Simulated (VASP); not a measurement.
# GaN (P6_3mc) in VASP: notebook

Runs on GaN. Level: LDA. Tasks: single point.

All numbers are computed with VASP 6.6.1; they aren't measurements. Logs are shortened: lines on timing, memory, paths and dates and some standing lists are left out, and cuts for length are marked.

## (1) The cell of the first run

It takes space group P6_3mc (No. 186, hexagonal). The conventional cell has a = 3.212 Å, b = 3.212 Å, c = 10.357 Å, α = 90.00°, β = 90.00°, γ = 120.00°. Ga (site symmetry 3m) has 4 N at 1.95 to 2.00 Å within 2.6 Å. Ga (site symmetry 3m) has 3 N at 1.94 Å within 2.6 Å. Within 2.6 Å of N (site symmetry 3m) lie 4 Ga at 1.94 to 2.00 Å. N (site symmetry 3m) has 3 Ga at 1.95 Å within 2.6 Å.

## (2) Single point, LDA

Contents of INCAR:

```
  PREC = Accurate
  ENCUT = 520
  EDIFF = 1E-7
  ISMEAR = -1
  SIGMA = 0.05
  LREAL = F
  LASPH = T
  NELM = 60
  ALGO = Normal
  ISIF = 2
  LWAVE = F
  LCHARG = F
  NBANDS = 46
```

Contents of KPOINTS:

```
regular mesh
0
Gamma
  10 10 3
```

Contents of POSCAR:

```
GaN
1.0
    3.2115377864      0.0000000000      0.0000000000
   -1.6057688932      2.7812733083      0.0000000000
    0.0000000000      0.0000000000     10.3568400000
Ga N
4 4
Direct
    0.0000000000      0.0000000000      0.7858680000
    0.6666666667      0.3333333333      0.0373490000
    0.3333333333      0.6666666667      0.5373490000
    0.0000000000      0.0000000000      0.2858680000
    0.0000000000      0.0000000000      0.0930380000
    0.6666666667      0.3333333333      0.3437450000
    0.0000000000      0.0000000000      0.5930380000
    0.3333333333      0.6666666667      0.8437450000
```

Potentials or basis: VASP PAW LDA potentials, release 64 (Ga_d, N).

Launch:

```console
> cat potpaw_LDA.64/Ga_d/POTCAR potpaw_LDA.64/N/POTCAR > POTCAR
> mpirun -np 1 vasp_std > vasp.out
```

OUTCAR:

```text
PREC = Accurate
   ENCUT = 520
   EDIFF = 1E-7
   ISMEAR = -1
   LREAL = F
   LASPH = T
   NELM = 60
   ISIF = 2

 ion  position               nearest neighbor table
   1  0.000  0.000  0.786-   8 1.95   8 1.95   8 1.95   7 2.00
   2  0.667  0.333  0.037-   5 1.94   5 1.94   5 1.94
   3  0.333  0.667  0.537-   7 1.94   7 1.94   7 1.94
   4  0.000  0.000  0.286-   6 1.95   6 1.95   6 1.95   5 2.00
   5  0.000  0.000  0.093-   2 1.94   2 1.94   2 1.94   4 2.00
   6  0.667  0.333  0.344-   4 1.95   4 1.95   4 1.95
   7  0.000  0.000  0.593-   3 1.94   3 1.94   3 1.94   1 2.00
   8  0.333  0.667  0.844-   1 1.95   1 1.95   1 1.95

  LATTYP: Found a hexagonal cell.
 ALAT       =     3.2115377864
 C/A-ratio  =     3.2248849893

  Lattice vectors:

 A1 = (   3.2115377864,   0.0000000000,   0.0000000000)
 A2 = (  -1.6057688932,   2.7812733083,   0.0000000000)
 A3 = (   0.0000000000,   0.0000000000,  10.3568400000)

Analysis of symmetry for initial positions (statically):
=====================================================================
 Subroutine PRICEL returns:
 Original cell was already a primitive cell.

 Routine SETGRP: Setting up the symmetry group for a
 hexagonal supercell.

 Subroutine GETGRP returns: Found 12 space group operations
 (whereof  6 operations were pure point group operations)
 out of a pool of 24 trial point group operations.

The static configuration has the point symmetry C_3v.
 The point group associated with its full space group is C_6v.

Analysis of symmetry for dynamics (positions and initial velocities):
=====================================================================
 Subroutine PRICEL returns:
 Original cell was already a primitive cell.

 Routine SETGRP: Setting up the symmetry group for a
 hexagonal supercell.

 Subroutine GETGRP returns: Found 12 space group operations
 (whereof  6 operations were pure point group operations)
 out of a pool of 24 trial point group operations.

The dynamic configuration has the point symmetry C_3v.
 The point group associated with its full space group is C_6v.

 Subroutine INISYM returns: Found 12 space group operations
 (whereof  6 operations are pure point group operations),
 and found     1 'primitive' translations

----------------------------------------------------------------------------------------

                                     Primitive cell

  volume of cell :      92.5090

  direct lattice vectors                    reciprocal lattice vectors
     3.211537786  0.000000000  0.000000000     0.311377311  0.179773774  0.000000000
    -1.605768893  2.781273308  0.000000000     0.000000000  0.359547549  0.000000000
     0.000000000  0.000000000 10.356840000     0.000000000  0.000000000  0.096554548

  length of vectors
     3.211537786  3.211537786 10.356840000     0.359547549  0.359547549  0.096554548

  position of ions in fractional coordinates (direct lattice)
     0.000000000  0.000000000  0.785868000
     0.666666667  0.333333333  0.037349000
     0.333333333  0.666666667  0.537349000
     0.000000000  0.000000000  0.285868000
     0.000000000  0.000000000  0.093038000
     0.666666667  0.333333333  0.343745000
     0.000000000  0.000000000  0.593038000
     0.333333333  0.666666667  0.843745000

  ion indices of the primitive-cell ions
   primitive index   ion index
                 1           1
                 2           2
                 3           3
                 4           4
                 5           5
                 6           6
                 7           7
                 8           8

----------------------------------------------------------------------------------------

 KPOINTS: regular mesh

Automatic generation of k-mesh.
 Grid dimensions read from file:
 generate k-points for:   10   10    3

 Generating k-lattice:

  Cartesian coordinates                     Fractional coordinates (reciprocal lattice)
     0.031137731  0.017977377  0.000000000     0.100000000 -0.000000000  0.000000000
     0.000000000  0.035954755  0.000000000     0.000000000  0.100000000  0.000000000
     0.000000000  0.000000000  0.032184849     0.000000000  0.000000000  0.333333333

  Length of vectors
     0.035954755  0.035954755  0.032184849

  Shift w.r.t. Gamma in fractional coordinates (k-lattice)
     0.000000000  0.000000000  0.000000000

 Subroutine IBZKPT returns following result:
 ===========================================

 Found     28 irreducible k-points:

 Following reciprocal coordinates:
            Coordinates               Weight
  0.000000  0.000000  0.000000      1.000000
  0.100000  0.000000  0.000000      6.000000
  0.200000  0.000000  0.000000      6.000000
  0.300000  0.000000  0.000000      6.000000
  0.400000  0.000000  0.000000      6.000000
  0.500000  0.000000  0.000000      3.000000
[... 16 lines left out ...]
  0.300000  0.100000  0.333333     24.000000
  0.400000  0.100000  0.333333     24.000000
 [... further k-points ...]
   k-points           NKPTS =     28   k-points in BZ     NKDIM =     28   number of bands    NBANDS=     46
   number of dos      NEDOS =    301   number of ions     NIONS =      8
   total plane-waves  NPLWV =  46080
   dimension x,y,z NGX =    24 NGY =   24 NGZ =   80
   dimension x,y,z NGXF=    48 NGYF=   48 NGZF=  160
   ions per type =               4   4
   NGX,Y,Z   is equivalent  to a cutoff of  12.42, 12.42, 12.84 a.u.
   NGXF,Y,Z  is equivalent  to a cutoff of  24.85, 24.85, 25.68 a.u.
 SYSTEM =  unknown system
   PREC   = accura    normal or accurate (medium, high low for compatibility)
   ISTART =      0    job   : 0-new  1-cont  2-samecut
   ICHARG =      2    charge: 1-file 2-atom 10-const
   ISPIN  =      1    spin polarized calculation?
   LNONCOLLINEAR =      F non collinear calculations
   LSORBIT =      F    spin-orbit coupling
   LASPH  =      T    aspherical Exc in radial PAW
   ENCUT  =  520.0 eV  38.22 Ry    6.18 a.u.   5.97  5.97 19.26*2*pi/ulx,y,z
   NELM   =     60;   NELMIN=  2; NELMDL= -5     # of ELM steps
   EDIFF  = 0.1E-06   stopping-criterion for ELM
   LREAL  =      F    real-space projection
   EDIFFG = 0.1E-05   stopping-criterion for IOM
   NSW    =      0    number of steps for IOM
   IBRION =     -1    ionic relax: 0-MD 1-quasi-New 2-CG
   NFREE  =      0    steps in history (QN), initial steepest desc. (CG)
   ISIF   =      2    stress and relaxation
   ISYM   =      2    0-nonsym 1-usesym 2-fastsym
   POTIM  = 0.5000    time-step for ionic-motion
   TEBEG  =    0.0;   TEEND  =   0.0 temperature during run
   PSTRESS=    0.0 pullay stress
   NELECT =      72.0000    total number of electrons
   NUPDOWN=      -1.0000    fix difference up-down
   EMIN   =  10.00;   EMAX   =-10.00  energy-range for DOS
   EFERMI =   0.00;   METHOD = LEGACY
   ISMEAR =    -1;   SIGMA  =   0.05  broadening in eV -4-tet -1-fermi 0-gaus
   EFERMI_NEDOS =   21; number of points for ismear=-14 and -15
   IALGO  =     38    algorithm
   IMIX   =      4    mixing-type and parameters
     AMIX     =   0.40;   BMIX     =  1.00
     AMIX_MAG =   1.60;   BMIX_MAG =  1.00
  volume/ion in A,a.u.               =      11.56        78.04
  Fermi-wavevector in a.u.,A,eV,Ry     =   1.505882  2.845705 30.853677  2.267681
  Thomas-Fermi vector in A             =   2.616673
   LORBIT       =      0    0 simple, 1 ext, 2 COOP (PROOUT), +10 PAW based schemes
   GGA     = CA    functional components
   LHFCALC =     F    Hartree Fock is set to
   AEXX    =    0.0000 exact exchange contribution
   IVDW    =     0    specifies the selected vdW correction
   LEPSILON=     F    determine dielectric tensor
   LRPA    =     F    only Hartree local field effects (RPA)
 non-spin polarized calculation
  energy-cutoff  :      520.00
  volume of cell :       92.51
 maximum number of plane-waves:      2516
 NGX is ok and might be reduce to    24

 number of electron      71.9999942 magnetization

 Free energy of the ion-electron system (eV)
  ---------------------------------------------------
  ext. energy  EPLUGINS =         0.00000000
  ---------------------------------------------------
  free energy    TOTEN  =       -53.25776187 eV

  energy without entropy =      -53.25775911  energy(sigma->0) =      -53.25776049

 E-fermi :   5.8784     XC(G=0): -12.1401

 val. band max:        5.4315502498   @ k =   0.0000   0.0000   0.0000
 cond. band min:       6.2670285530   @ k =   0.0000   0.0000   0.0000
 fundamental gap:      0.8354783032
 Fermi energy:         5.8783839870

 k-point     1 :       0.0000    0.0000    0.0000
  band No.  band energies     occupation
      1     -10.8414      2.00000
      2     -10.5608      2.00000
      3      -9.7624      2.00000
      4      -9.7174      2.00000
      5      -9.0475      2.00000
      6      -9.0475      2.00000
[... 38 lines left out ...]
     45      13.8581      0.00000
     46      14.5778      0.00000

 k-point     2 :       0.1000    0.0000    0.0000
  band No.  band energies     occupation
      1     -10.7541      2.00000
      2     -10.5055      2.00000
      3      -9.7078      2.00000
      4      -9.6873      2.00000
      5      -9.0570      2.00000
      6      -9.0565      2.00000
[... 38 lines left out ...]
     45      14.1890      0.00000
     46      14.3397      0.00000

 k-point     3 :       0.2000    0.0000    0.0000
  band No.  band energies     occupation
      1     -10.5459      2.00000
      2     -10.3811      2.00000
      3      -9.6086      2.00000
      4      -9.5889      2.00000
      5      -9.0606      2.00000
      6      -9.0546      2.00000
[... 38 lines left out ...]
     45      13.7023      0.00000
     46      14.1923      0.00000

 k-point     4 :       0.3000    0.0000    0.0000
  band No.  band energies     occupation
      1     -10.3550      2.00000
      2     -10.2741      2.00000
      3      -9.5112      2.00000
      4      -9.4869      2.00000
      5      -9.0458      2.00000
      6      -9.0326      2.00000
[... 920 lines left out ...]
     45      13.5045      0.00000
     46      13.8768      0.00000

 k-point    23 :       0.3000    0.1000    0.3333
  band No.  band energies     occupation
      1     -10.2709      2.00000
      2     -10.2449      2.00000
      3      -9.4623      2.00000
      4      -9.4530      2.00000
      5      -9.0312      2.00000
      6      -9.0257      2.00000
[... 38 lines left out ...]
     45      14.1241      0.00000
     46      14.3986      0.00000

 k-point    24 :       0.4000    0.1000    0.3333
  band No.  band energies     occupation
      1     -10.2300      2.00000
      2     -10.2145      2.00000
      3      -9.4299      2.00000
      4      -9.4228      2.00000
      5      -9.0222      2.00000
      6      -9.0150      2.00000
[... 38 lines left out ...]
     45      14.2092      0.00000
     46      14.6967      0.00000

 [... further k-points ...]
[... 5 lines left out ...]
  --------------------------------------------------------------------------------------
  -------------------------------------------------------------------------------------
  Total       -7.7847043     -7.7847043     -2.1794966      0.0000000      0.0000000      0.0000000
  in kB     -134.8244734   -134.8244734    -37.7470314      0.0000000      0.0000000      0.0000000
  external PRESSURE =    -102.4653261 kB  Pullay stress =       0.0000000 kB

 VOLUME and BASIS-vectors are now :
 -----------------------------------------------------------------------------
  energy-cutoff  :      520.00
  volume of cell :       92.51
      direct lattice vectors                 reciprocal lattice vectors
     3.211537786  0.000000000  0.000000000     0.311377311  0.179773774  0.000000000
    -1.605768893  2.781273308  0.000000000     0.000000000  0.359547549  0.000000000
     0.000000000  0.000000000 10.356840000     0.000000000  0.000000000  0.096554548

 POSITION                                       TOTAL-FORCE (eV/Angst)
 -----------------------------------------------------------------------------------
      0.00000      0.00000      8.13911         0.000000     -0.000000      0.033671
      1.60577      0.92709      0.38682        -0.000000      0.000000      0.055518
     -0.00000      1.85418      5.56524        -0.000000     -0.000000      0.055518
      0.00000      0.00000      2.96069        -0.000000     -0.000000      0.033671
      0.00000      0.00000      0.96358         0.000000     -0.000000     -0.211270
      1.60577      0.92709      3.56011         0.000000      0.000000      0.122082
      0.00000      0.00000      6.14200        -0.000000     -0.000000     -0.211270
     -0.00000      1.85418      8.73853        -0.000000     -0.000000      0.122082
 -----------------------------------------------------------------------------------
    total drift:                                0.000001      0.000001     -0.001509

  FREE ENERGIE OF THE ION-ELECTRON SYSTEM (eV)
  ---------------------------------------------------
  free  energy   TOTEN  =       -53.2577618713 eV

  energy  without entropy=      -53.2577591145  energy(sigma->0) =      -53.25776049
```

Wall time 82 s (1 thread of AMD EPYC 9R45 (Zen 5), shared host); peak memory 0.19 GiB.

What came out:

```yaml
Free_energy: -53.2578 eV
Pressure: -10.2 GPa
Largest_force: 0.211 eV/Å
Band_gap_on_the_k_mesh: 0.84 eV
```

Forces in eV/Å, atoms in the order of the input:
```
Ga   0.000  0.000  0.034
Ga   0.000  0.000  0.056
Ga   0.000  0.000  0.056
Ga   0.000  0.000  0.034
N    0.000  0.000 -0.211
N    0.000  0.000  0.122
N    0.000  0.000 -0.211
N    0.000  0.000  0.122
```

Levels at points of the mesh, in eV from the valence-band top:
```tsv
k point	band 33	band 34	band 35	band 36	band 37	band 38	band 39	band 40
(0.00, 0.00, 0.00)	-0.59	-0.56	-0.56	0.00	0.84	3.28	3.42	3.51
(0.50, 0.00, 0.00)	-2.18	-1.95	-1.54	-0.76	1.80	2.31	4.60	4.62
```

Caveat: the stress differs along the axes, from -13 to -4 GPa.

## (3) Single point, LDA

This run uses another cell than the first one, of 11.79 Å³/atom.

Contents of INCAR:

```
SYSTEM = GaN
PREC = Accurate
ENCUT = 520
EDIFF = 1E-7
ISMEAR = -1
SIGMA = 0.05
LREAL = .FALSE.
LASPH = .TRUE.
NELM = 80
ALGO = Normal
ISIF = 2
LWAVE = .FALSE.
LCHARG = .FALSE.
GGA = CA
NBANDS = 46
```

Contents of KPOINTS:

```
Automatic mesh
0
G
  10 10 3
  0 0 0
```

POSCAR: that of step 2 with these lines changed.

```diff
@@ -2,5 +2,5 @@
 1.0
-    3.2115377864      0.0000000000      0.0000000000
-   -1.6057688932      2.7812733083      0.0000000000
-    0.0000000000      0.0000000000     10.3568400000
+    3.2328068684      0.0000000000      0.0000000000
+   -1.6164034342      2.7996928736      0.0000000000
+    0.0000000000      0.0000000000     10.4254303433
 Ga N
```

Potentials or basis: VASP PAW LDA potentials, release 64 (Ga_d, N).

Launch:

```console
> cat potpaw_LDA.64/Ga_d/POTCAR potpaw_LDA.64/N/POTCAR > POTCAR
> mpirun -np 1 vasp_std > vasp.out
```

Wall time 89 s (1 thread of AMD EPYC 9R45 (Zen 5), shared host); peak memory 0.19 GiB.

The run converged. Its results:

- Free energy: -53.1238 eV
- Pressure: -13.1 GPa
- Largest force: 0.225 eV/Å
- Band gap on the k mesh: 0.69 eV

Forces on the atoms (eV/Å):
```
Ga   0.000  0.000  0.049
Ga   0.000  0.000  0.171
Ga   0.000  0.000  0.171
Ga   0.000  0.000  0.049
N    0.000  0.000 -0.225
N    0.000  0.000  0.005
N    0.000  0.000 -0.225
N    0.000  0.000  0.005
```

Stress tensor (GPa, compression positive):
```
-16.68   0.00   0.00
  0.00 -16.68   0.00
  0.00   0.00  -5.96
```

Levels at points of the mesh, in eV from the valence-band top:
```csv
k point,band 34,band 35,band 36,band 37,band 38,band 39
"(0.00, 0.00, 0.00)",-0.56,-0.56,0.00,0.69,3.13,3.29
"(0.50, 0.00, 0.00)",-1.91,-1.52,-0.73,1.74,2.24,4.50
```

Caveat: the stress differs along the axes, from -17 to -6 GPa; semilocal functionals underestimate gaps, and a narrow one can read as zero.

(Part 1 of 2 ends here.)
